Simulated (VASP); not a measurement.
# Ta (Fd-3m) in VASP: a series of runs

Runs on Ta. Level: PBEsol. Tasks: single point.

Program: VASP 6.6.1. These are calculated values, not measurements. Logs are shortened: lines on timing, memory, paths and dates and some standing lists are left out, and cuts for length are marked.

### Step 1. The cell of the first run

Symmetry: Fd-3m, No. 227, cubic system. The conventional cell has a = 4.459 Å, b = 4.459 Å, c = 4.459 Å, α = 90.00°, β = 90.00°, γ = 90.00°. Ta (site symmetry -43m) has 4 Ta at 1.93 Å within 2.6 Å.

This isn't the form of Ta at room conditions, which is bcc.

### Step 2. Single point, PBEsol

INCAR

```
  PREC = Accurate
  ENCUT = 500
  EDIFF = 1E-6
  ISMEAR = -1
  SIGMA = 0.1
  LREAL = False
  LASPH = True
  NELM = 120
  ALGO = Normal
  ISIF = 2
  LWAVE = False
  LCHARG = True
  GGA = PS
  LELF = True
  LVHAR = True
  NBANDS = 18
  GGA_COMPAT = False
```

KPOINTS

```
regular mesh
0
Gamma
  15 15 15
```

POSCAR

```
Ta
1.0
    0.0000000000      2.2293459017      2.2293459017
    2.2293459017      0.0000000000      2.2293459017
    2.2293459017      2.2293459017      0.0000000000
Ta
2
Direct
   -0.1250000000     -0.1250000000     -0.1250000000
    0.1250000000      0.1250000000      0.1250000000
```

Potentials or basis: VASP PAW PBE potentials, release 64 (Ta_pv).

The run is started by

```sh
$ cat potpaw_PBE.64/Ta_pv/POTCAR > POTCAR
$ mpirun -np 1 vasp_std > vasp.out
```

OUTCAR:

```text
PREC = Accurate
   ENCUT = 500
   EDIFF = 1E-6
   ISMEAR = -1
   LREAL = False
   LASPH = True
   NELM = 120
   ISIF = 2
   GGA = PS

 ion  position               nearest neighbor table
   1  0.875  0.875  0.875-   2 1.93   2 1.93   2 1.93   2 1.93
   2  0.125  0.125  0.125-   1 1.93   1 1.93   1 1.93   1 1.93

  LATTYP: Found a face centered cubic cell.
 ALAT       =     4.4586918034

  Lattice vectors:

 A1 = (   0.0000000000,   2.2293459017,   2.2293459017)
 A2 = (   2.2293459017,   0.0000000000,   2.2293459017)
 A3 = (   2.2293459017,   2.2293459017,   0.0000000000)

Analysis of symmetry for initial positions (statically):
=====================================================================
 Subroutine PRICEL returns:
 Original cell was already a primitive cell.

 Routine SETGRP: Setting up the symmetry group for a
 face centered cubic supercell.

 Subroutine GETGRP returns: Found 48 space group operations
 (whereof 12 operations were pure point group operations)
 out of a pool of 48 trial point group operations.

The static configuration has the point symmetry D_3d.
 The point group associated with its full space group is O_h .

Analysis of symmetry for dynamics (positions and initial velocities):
=====================================================================
 Subroutine PRICEL returns:
 Original cell was already a primitive cell.

 Routine SETGRP: Setting up the symmetry group for a
 face centered cubic supercell.

 Subroutine GETGRP returns: Found 48 space group operations
 (whereof 12 operations were pure point group operations)
 out of a pool of 48 trial point group operations.

The dynamic configuration has the point symmetry D_3d.
 The point group associated with its full space group is O_h .

 Subroutine INISYM returns: Found 48 space group operations
 (whereof 12 operations are pure point group operations),
 and found     1 'primitive' translations

----------------------------------------------------------------------------------------

                                     Primitive cell

  volume of cell :      22.1596

  direct lattice vectors                    reciprocal lattice vectors
     0.000000000  2.229345902  2.229345902    -0.224281032  0.224281032  0.224281032
     2.229345902  0.000000000  2.229345902     0.224281032 -0.224281032  0.224281032
     2.229345902  2.229345902  0.000000000     0.224281032  0.224281032 -0.224281032

  length of vectors
     3.152771209  3.152771209  3.152771209     0.388466143  0.388466143  0.388466143

  position of ions in fractional coordinates (direct lattice)
     0.875000000  0.875000000  0.875000000
     0.125000000  0.125000000  0.125000000

  ion indices of the primitive-cell ions
   primitive index   ion index
                 1           1
                 2           2

----------------------------------------------------------------------------------------

 KPOINTS: regular mesh

Automatic generation of k-mesh.
 Grid dimensions read from file:
 generate k-points for:   15   15   15

 Generating k-lattice:

  Cartesian coordinates                     Fractional coordinates (reciprocal lattice)
    -0.014952069  0.014952069  0.014952069     0.066666667  0.000000000  0.000000000
     0.014952069 -0.014952069  0.014952069     0.000000000  0.066666667  0.000000000
     0.014952069  0.014952069 -0.014952069     0.000000000  0.000000000  0.066666667

  Length of vectors
     0.025897743  0.025897743  0.025897743

  Shift w.r.t. Gamma in fractional coordinates (k-lattice)
     0.000000000  0.000000000  0.000000000

 Subroutine IBZKPT returns following result:
 ===========================================

 Found    120 irreducible k-points:

 Following reciprocal coordinates:
            Coordinates               Weight
  0.000000  0.000000  0.000000      1.000000
  0.066667  0.000000  0.000000      8.000000
  0.133333  0.000000  0.000000      8.000000
  0.200000  0.000000  0.000000      8.000000
  0.266667  0.000000  0.000000      8.000000
  0.333333  0.000000  0.000000      8.000000
[... 16 lines left out ...]
  0.133333  0.133333  0.000000      6.000000
  0.200000  0.133333  0.000000     24.000000
 [... further k-points ...]
   k-points           NKPTS =    120   k-points in BZ     NKDIM =    120   number of bands    NBANDS=     18
   number of dos      NEDOS =    301   number of ions     NIONS =      2
   total plane-waves  NPLWV =  13824
   dimension x,y,z NGX =    24 NGY =   24 NGZ =   24
   dimension x,y,z NGXF=    48 NGYF=   48 NGZF=   48
   ions per type =               2
   NGX,Y,Z   is equivalent  to a cutoff of  12.66, 12.66, 12.66 a.u.
   NGXF,Y,Z  is equivalent  to a cutoff of  25.31, 25.31, 25.31 a.u.
 SYSTEM =  unknown system
   PREC   = accura    normal or accurate (medium, high low for compatibility)
   ISTART =      0    job   : 0-new  1-cont  2-samecut
   ICHARG =      2    charge: 1-file 2-atom 10-const
   ISPIN  =      1    spin polarized calculation?
   LNONCOLLINEAR =      F non collinear calculations
   LSORBIT =      F    spin-orbit coupling
   LASPH  =      T    aspherical Exc in radial PAW
   ENCUT  =  500.0 eV  36.75 Ry    6.06 a.u.   5.75  5.75  5.75*2*pi/ulx,y,z
   NELM   =    120;   NELMIN=  2; NELMDL= -5     # of ELM steps
   EDIFF  = 0.1E-05   stopping-criterion for ELM
   LREAL  =      F    real-space projection
   EDIFFG = 0.1E-04   stopping-criterion for IOM
   NSW    =      0    number of steps for IOM
   IBRION =     -1    ionic relax: 0-MD 1-quasi-New 2-CG
   NFREE  =      0    steps in history (QN), initial steepest desc. (CG)
   ISIF   =      2    stress and relaxation
   ISYM   =      2    0-nonsym 1-usesym 2-fastsym
   POTIM  = 0.5000    time-step for ionic-motion
   TEBEG  =    0.0;   TEEND  =   0.0 temperature during run
   PSTRESS=    0.0 pullay stress
   NELECT =      22.0000    total number of electrons
   NUPDOWN=      -1.0000    fix difference up-down
   EMIN   =  10.00;   EMAX   =-10.00  energy-range for DOS
   EFERMI =   0.00;   METHOD = LEGACY
   ISMEAR =    -1;   SIGMA  =   0.10  broadening in eV -4-tet -1-fermi 0-gaus
   EFERMI_NEDOS =   21; number of points for ismear=-14 and -15
   IALGO  =     38    algorithm
   IMIX   =      4    mixing-type and parameters
     AMIX     =   0.40;   BMIX     =  1.00
     AMIX_MAG =   1.60;   BMIX_MAG =  1.00
  volume/ion in A,a.u.               =      11.08        74.77
  Fermi-wavevector in a.u.,A,eV,Ry     =   1.633158  3.086222 36.289539  2.667206
  Thomas-Fermi vector in A             =   2.725010
   LORBIT       =      0    0 simple, 1 ext, 2 COOP (PROOUT), +10 PAW based schemes
   GGA     = PS    functional components
   LHFCALC =     F    Hartree Fock is set to
   AEXX    =    0.0000 exact exchange contribution
   IVDW    =     0    specifies the selected vdW correction
   LEPSILON=     F    determine dielectric tensor
   LRPA    =     F    only Hartree local field effects (RPA)
 non-spin polarized calculation
  energy-cutoff  :      500.00
  volume of cell :       22.16
 maximum number of plane-waves:       576
   NGX = 11   NGY = 11   NGZ = 11

 number of electron      21.9999999 magnetization

 Free energy of the ion-electron system (eV)
  ---------------------------------------------------
  ext. energy  EPLUGINS =         0.00000000
  ---------------------------------------------------
  free energy    TOTEN  =         0.43103887 eV

  energy without entropy =        0.47177792  energy(sigma->0) =        0.45140840

 E-fermi :  10.5880     XC(G=0): -15.0081

 val. band max:       10.5459110118   @ k =  -0.4667   0.4667   0.0667
 cond. band min:      10.6143568559   @ k =   0.4000   0.3333   0.0000
 fundamental gap:      0.0684458441
 Fermi energy:        10.5880149207

 k-point     1 :       0.0000    0.0000    0.0000
  band No.  band energies     occupation
      1     -28.0199      2.00000
      2     -28.0199      2.00000
      3     -28.0199      2.00000
      4     -22.2766      2.00000
      5     -22.2766      2.00000
      6     -22.2766      2.00000
[... 10 lines left out ...]
     17      24.1315      0.00000
     18      24.8081      0.00000

 k-point     2 :       0.0667    0.0000    0.0000
  band No.  band energies     occupation
      1     -28.0621      2.00000
      2     -28.0621      2.00000
      3     -28.0255      2.00000
      4     -22.2368      2.00000
      5     -22.2120      2.00000
      6     -22.2120      2.00000
[... 10 lines left out ...]
     17      24.1498      0.00000
     18      24.7370      0.00000

 k-point     3 :       0.1333    0.0000    0.0000
  band No.  band energies     occupation
      1     -28.1769      2.00000
      2     -28.1769      2.00000
      3     -28.0459      2.00000
      4     -22.1137      2.00000
      5     -22.0342      2.00000
      6     -22.0342      2.00000
[... 10 lines left out ...]
     17      24.2103      0.00000
     18      24.5399      0.00000

 k-point     4 :       0.2000    0.0000    0.0000
  band No.  band energies     occupation
      1     -28.3351      2.00000
      2     -28.3351      2.00000
      3     -28.0876      2.00000
      4     -21.9047      2.00000
      5     -21.7836      2.00000
      6     -21.7836      2.00000
[... 10 lines left out ...]
     17      24.2506      0.00000
     18      24.2634      0.00000

 k-point     5 :       0.2667    0.0000    0.0000
  band No.  band energies     occupation
      1     -28.5033      2.00000
      2     -28.5033      2.00000
      3     -28.1505      2.00000
      4     -21.6249      2.00000
      5     -21.5100      2.00000
      6     -21.5100      2.00000
[... 10 lines left out ...]
     17      23.8751      0.00000
     18      24.4458      0.00000

 k-point     6 :       0.3333    0.0000    0.0000
  band No.  band energies     occupation
      1     -28.6530      2.00000
      2     -28.6530      2.00000
      3     -28.2232      2.00000
      4     -21.3184      2.00000
      5     -21.2605      2.00000
      6     -21.2605      2.00000
[... 10 lines left out ...]
     17      23.3742      0.00000
     18      24.5761      0.00000

 k-point     7 :       0.4000    0.0000    0.0000
  band No.  band energies     occupation
      1     -28.7636      2.00000
      2     -28.7636      2.00000
      3     -28.2872      2.00000
      4     -21.0727      2.00000
      5     -21.0727      2.00000
      6     -21.0525      2.00000
[... 10 lines left out ...]
     17      22.7185      0.00000
     18      22.7635      0.00000

 k-point     8 :       0.4667    0.0000    0.0000
  band No.  band energies     occupation
      1     -28.8219      2.00000
      2     -28.8219      2.00000
      3     -28.3245      2.00000
      4     -20.9724      2.00000
      5     -20.9724      2.00000
      6     -20.8970      2.00000
[... 10 lines left out ...]
     17      22.0576      0.00000
     18      22.0576      0.00000
[... 229 lines left out ...]
     17      24.5174      0.00000
     18      24.7489      0.00000

 k-point    20 :      -0.2000    0.0667    0.0000
  band No.  band energies     occupation
      1     -28.6361      2.00000
      2     -28.3462      2.00000
      3     -27.9335      2.00000
      4     -22.0135      2.00000
      5     -21.7570      2.00000
      6     -21.3456      2.00000
[... 10 lines left out ...]
     17      24.3764      0.00000
     18      24.9293      0.00000

 k-point    21 :      -0.1333    0.0667    0.0000
  band No.  band energies     occupation
      1     -28.4205      2.00000
      2     -28.1933      2.00000
      3     -27.9476      2.00000
      4     -22.1653      2.00000
      5     -22.0014      2.00000
      6     -21.6827      2.00000
[... 10 lines left out ...]
     17      23.7262      0.00000
     18      24.2610      0.00000

 k-point    22 :      -0.0667    0.0667    0.0000
  band No.  band energies     occupation
      1     -28.2163      2.00000
      2     -28.0897      2.00000
      3     -27.9824      2.00000
      4     -22.2398      2.00000
      5     -22.1656      2.00000
      6     -21.9876      2.00000
[... 10 lines left out ...]
     17      24.1490      0.00000
     18      24.1807      0.00000

 k-point    23 :       0.1333    0.1333    0.0000
  band No.  band energies     occupation
      1     -28.3763      2.00000
      2     -28.3763      2.00000
      3     -27.6994      2.00000
      4     -22.5630      2.00000
      5     -21.7309      2.00000
      6     -21.7309      2.00000
[... 10 lines left out ...]
     17      22.8290      0.00000
     18      24.2316      0.00000

 k-point    24 :       0.2000    0.1333    0.0000
  band No.  band energies     occupation
      1     -28.5510      2.00000
      2     -28.5426      2.00000
      3     -27.5662      2.00000
      4     -22.6394      2.00000
      5     -21.4620      2.00000
      6     -21.4513      2.00000
[... 10 lines left out ...]
     17      23.2831      0.00000
     18      24.3164      0.00000

 [... further k-points ...]

------------------------ aborting loop because EDIFF is reached ----------------------------------------

  FORCE on cell =-STRESS in cart. coord.  units (eV):
  Direction    XX          YY          ZZ          XY          YZ          ZX
  --------------------------------------------------------------------------------------
  -------------------------------------------------------------------------------------
  Total       61.8807611     61.8807611     61.8807611     -0.0000000      0.0000000      0.0000000
  in kB     4474.0811706   4474.0811706   4474.0811706     -0.0000000      0.0000000      0.0000000
  external PRESSURE =    4474.0811706 kB  Pullay stress =       0.0000000 kB

 VOLUME and BASIS-vectors are now :
 -----------------------------------------------------------------------------
  energy-cutoff  :      500.00
  volume of cell :       22.16
      direct lattice vectors                 reciprocal lattice vectors
     0.000000000  2.229345902  2.229345902    -0.224281032  0.224281032  0.224281032
     2.229345902  0.000000000  2.229345902     0.224281032 -0.224281032  0.224281032
     2.229345902  2.229345902  0.000000000     0.224281032  0.224281032 -0.224281032

 POSITION                                       TOTAL-FORCE (eV/Angst)
 -----------------------------------------------------------------------------------
      3.90136      3.90136      3.90136         0.000000      0.000000      0.000000
      0.55734      0.55734      0.55734        -0.000000     -0.000000     -0.000000
 -----------------------------------------------------------------------------------
    total drift:                                0.000000      0.000000      0.000000

  FREE ENERGIE OF THE ION-ELECTRON SYSTEM (eV)
  ---------------------------------------------------
  free  energy   TOTEN  =         0.4310388730 eV

  energy  without entropy=        0.4717779195  energy(sigma->0) =        0.45140840
```

Wall time 30 s (1 thread of Intel Xeon 8481C, shared host); peak memory 0.17 GiB.

What came out:

| Property | Result |
| --- | --- |
| Free energy | 0.4310 eV |
| Pressure | 447.4 GPa |
| Band gap on the k mesh | zero (bands 11 and 12 overlap by 4.89 eV) |

Caveat: atoms lie so close that the PAW spheres overlap strongly, which falsifies energies and pressures; the cell stands under pressure; the PAW data sets were made with another functional, which shifts forces and pressure a little; spin-orbit coupling is left out, which moves the levels of the heavy elements.

(Part 1 of 2 ends here.)

The gap in the log of VASP goes by the Fermi energy; the results here count the filled bands.